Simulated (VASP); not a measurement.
# CdTe in VASP: a series of runs, part 2 of 2

VASP 6.6.1. The steps go on from the part before.

### Step 5. Single point, PBE+D3(BJ)

This run uses another cell than the first one.

Input file INCAR:

```
SYSTEM = CdTe
PREC = Accurate
ENCUT = 400
EDIFF = 1E-6
ISMEAR = 0
SIGMA = 0.02
LREAL = .False.
LASPH = .True.
NELM = 120
ALGO = Normal
ISIF = 2
LWAVE = .False.
LCHARG = .False.
LDIPOL = .True.
IDIPOL = 3
DIPOL = 0.5 0.5 0.500
GGA = PE
IVDW = 12
NBANDS = 16
GGA_COMPAT = .False.
NELMDL = -8
```

Input file KPOINTS:

```
regular mesh
0
Gamma
  9 9 1
  0 0 0
```

Input file POSCAR:

```
CdTe
1.0
    4.9600000000      0.0000000000      0.0000000000
   -2.4800000000      4.2954860028      0.0000000000
    0.0000000000      0.0000000000     28.0000000000
Cd Te
1 1
Direct
    0.3333333333      0.6666666667      0.5051071429
    0.6666666667      0.3333333333      0.4948928571
```

Potentials or basis: VASP PAW PBE potentials, release 64 (Cd, Te).

The run is started by

```
$ cat potpaw_PBE.64/Cd/POTCAR potpaw_PBE.64/Te/POTCAR > POTCAR
$ mpirun -np 1 vasp_std > vasp.out
```

OUTCAR:

```text
SYSTEM = CdTe
   PREC = Accurate
   ENCUT = 400
   EDIFF = 1E-6
   ISMEAR = 0
   LREAL = .False.
   LASPH = .True.
   NELM = 120
   ISIF = 2
   GGA = PE
   IVDW = 12
   NELMDL = -8
 IVDW          = 12

 ion  position               nearest neighbor table
   1  0.333  0.667  0.505-   2 2.88   2 2.88   2 2.88
   2  0.667  0.333  0.495-   1 2.88   1 2.88   1 2.88

  LATTYP: Found a hexagonal cell.
 ALAT       =     4.9600000000
 C/A-ratio  =     5.6451612903

  Lattice vectors:

 A1 = (   4.9600000000,   0.0000000000,   0.0000000000)
 A2 = (  -2.4800000000,   4.2954860028,   0.0000000000)
 A3 = (   0.0000000000,   0.0000000000,  28.0000000000)

Analysis of symmetry for initial positions (statically):
=====================================================================
 Subroutine PRICEL returns:
 Original cell was already a primitive cell.

 Routine SETGRP: Setting up the symmetry group for a
 hexagonal supercell.

 Subroutine GETGRP returns: Found  6 space group operations
 (whereof  6 operations were pure point group operations)
 out of a pool of 24 trial point group operations.

The static configuration has the point symmetry C_3v.

Analysis of symmetry for dynamics (positions and initial velocities):
=====================================================================
 Subroutine PRICEL returns:
 Original cell was already a primitive cell.

 Routine SETGRP: Setting up the symmetry group for a
 hexagonal supercell.

 Subroutine GETGRP returns: Found  6 space group operations
 (whereof  6 operations were pure point group operations)
 out of a pool of 24 trial point group operations.

The dynamic configuration has the point symmetry C_3v.

 Subroutine INISYM returns: Found  6 space group operations
 (whereof  6 operations are pure point group operations),
 and found     1 'primitive' translations

----------------------------------------------------------------------------------------
[... 105 lines left out ...]
   GGA     = PE    functional components
   LHFCALC =     F    Hartree Fock is set to
   AEXX    =    0.0000 exact exchange contribution
   IVDW    =    12    specifies the selected vdW correction
   LEPSILON=     F    determine dielectric tensor
   LRPA    =     F    only Hartree local field effects (RPA)
 non-spin polarized calculation
 Gauss-broadening in eV      SIGMA  =   0.02
  energy-cutoff  :      400.00
  volume of cell :      596.56
 maximum number of plane-waves:     10870
   NGX = 17   NGY = 17   NGZ = 91

 dipolmoment           0.000000      0.000000      0.000000 electrons x Angstroem

 number of electron      17.9999999 magnetization

 dipolmoment           0.000000      0.000000     -0.045083 electrons x Angstroem

 Free energy of the ion-electron system (eV)
  ---------------------------------------------------
  ext. energy  EPLUGINS =         0.00000000
  ---------------------------------------------------
  free energy    TOTEN  =        -4.20824553 eV

  energy without entropy =       -4.20824553  energy(sigma->0) =       -4.20824553

 E-fermi :  -4.5849     XC(G=0):  -1.4333

 val. band max:       -4.6722445439   @ k =   0.3333   0.3333   0.0000
 cond. band min:      -4.2194674124   @ k =   0.0000   0.0000   0.0000
 fundamental gap:      0.4527771314
 Fermi energy:        -4.5849483403

 k-point     1 :       0.0000    0.0000    0.0000
  band No.  band energies     occupation
      1     -14.6708      2.00000
      2     -12.6035      2.00000
      3     -12.6035      2.00000
      4     -12.4365      2.00000
      5     -12.4365      2.00000
      6     -12.2738      2.00000
[... 205 lines left out ...]
      3     -12.5073      2.00000
      4     -12.4592      2.00000
      5     -12.4430      2.00000
      6     -12.0537      2.00000
[... 8 lines left out ...]
     15       2.3967      0.00000
     16       2.9067      0.00000

------------------------ aborting loop because EDIFF is reached ----------------------------------------

 vacuum level on the upper side and lower side of the slab       (xc-potential included)        -0.270         0.078

 Edisp (eV)   -0.25968

 E8    (eV) :    -0.1233

  FORCE on cell =-STRESS in cart. coord.  units (eV):
  Direction    XX          YY          ZZ          XY          YZ          ZX
  --------------------------------------------------------------------------------------
  -------------------------------------------------------------------------------------
  Total      -2.70646    -2.70646    -0.14304     0.00000     0.00000     0.00000
  in kB      -7.26877    -7.26877    -0.38416     0.00000     0.00000     0.00000
  external pressure =       -4.97 kB  Pullay stress =        0.00 kB

 VOLUME and BASIS-vectors are now :
 -----------------------------------------------------------------------------
  energy-cutoff  :      400.00
  volume of cell :      596.56
      direct lattice vectors                 reciprocal lattice vectors
     4.960000000  0.000000000  0.000000000     0.201612903  0.116401264  0.000000000
    -2.480000000  4.295486003  0.000000000     0.000000000  0.232802528  0.000000000
     0.000000000  0.000000000 28.000000000     0.000000000  0.000000000  0.035714286

 POSITION                                       TOTAL-FORCE (eV/Angst)
 -----------------------------------------------------------------------------------
     -0.00000      2.86366     14.14300        -0.000000     -0.000000     -0.033575
      2.48000      1.43183     13.85700         0.000000      0.000000      0.033575
 -----------------------------------------------------------------------------------
    total drift:                                0.000000     -0.000000     -0.000142

  FREE ENERGIE OF THE ION-ELECTRON SYSTEM (eV)
  ---------------------------------------------------
  free  energy   TOTEN  =        -4.4679244923 eV

  energy  without entropy=       -4.4679244923  energy(sigma->0) =       -4.46792449

 vacuum level on the upper side and lower side of the slab         0.582         0.954
```

OSZICAR:

```text
N       E                     dE             d eps       ncg     rms          rms(c)
DAV:   1     0.148510864741E+03    0.14851E+03   -0.39297E+03   384   0.574E+02
DAV:   2     0.107259159504E+02   -0.13778E+03   -0.12760E+03   624   0.134E+02
DAV:   3    -0.438800738401E+01   -0.15114E+02   -0.15051E+02   448   0.719E+01
[... 15 lines left out ...]
DAV:  19    -0.420823641317E+01   -0.16190E-04   -0.33311E-06   384   0.415E-03    0.281E-03
DAV:  20    -0.420824205879E+01   -0.56456E-05   -0.54782E-07   424   0.194E-03    0.740E-04
DAV:  21    -0.420824379576E+01   -0.17370E-05   -0.11584E-07   416   0.101E-03    0.731E-04
DAV:  22    -0.420824513369E+01   -0.13379E-05   -0.57197E-08   384   0.676E-04    0.307E-04
DAV:  23    -0.420824552809E+01   -0.39440E-06   -0.15574E-08   408   0.357E-04
   1 F= -.44679245E+01 E0= -.44679245E+01  d E =-.148255E-11
```

stdout:

```text
POSCAR found type information on POSCAR CdTe
 POSCAR found :  2 types and       2 ions
 scaLAPACK will be used
 LDA part: xc-table for (Slater+PW92), standard interpolation
 POSCAR, INCAR and KPOINTS ok, starting setup
 FFT: planning ... GRIDC
 FFT: planning ... GRID_SOFT
 FFT: planning ... GRID
 WAVECAR not read
 entering main loop
```

It took 2 min on 1 thread of Intel Xeon (Emerald Rapids), shared host; peak memory 0.46 GiB.

Results:

- Free energy: -4.4679 eV
- Largest force: 0.034 eV/Å
- Band gap on the k mesh: 0.45 eV (least direct gap 0.70 eV)
- Dispersion energy per atom: -0.130 eV

Forces on the atoms (eV/Å):
```
Cd   0.000  0.000 -0.034
Te   0.000  0.000  0.034
```

Levels at points of the mesh, in eV from the valence-band top:
```csv
k point,band 5,band 6,band 7,band 8,band 9,band 10,band 11,band 12,band 13,band 14
"(0.00, 0.00, 0.00)",-7.76,-7.60,-0.87,-0.25,-0.25,0.45,4.51,5.04,5.04,5.18
```

Caveat: semilocal functionals underestimate gaps, and a narrow one can read as zero; spin-orbit coupling is left out, which moves the levels of the heavy elements.

### Step 6. The runs side by side

```csv
cell,gap on the mesh (eV),largest force (eV/Å)
"a = 4.870, b = 4.870, c = 28.000 Å, angles 90.0, 90.0, 120.0°, 2 atoms, atomic positions A",0.66,-
"a = 4.780, b = 4.780, c = 28.000 Å, angles 90.0, 90.0, 120.0°, 2 atoms, atomic positions B",0.79,0.04
"a = 4.690, b = 4.690, c = 28.000 Å, angles 90.0, 90.0, 120.0°, 2 atoms, atomic positions C",1.34,0.25
"a = 4.960, b = 4.960, c = 28.000 Å, angles 90.0, 90.0, 120.0°, 2 atoms, atomic positions A",0.45,0.03
```

Alike in all rows: task single point; level PBE+D3(BJ); potentials or basis VASP PAW PBE potentials, release 64 (Cd, Te); no spin polarisation; k mesh 9 × 9 × 1; cutoff (eV) 400; smearing gaussian 0.02 eV.

Caveats: spin-orbit coupling is left out, which moves the levels of the heavy elements; semilocal functionals underestimate gaps, and a narrow one can read as zero (at least some runs).

Absolute energies hang on the potentials; compare differences alone.
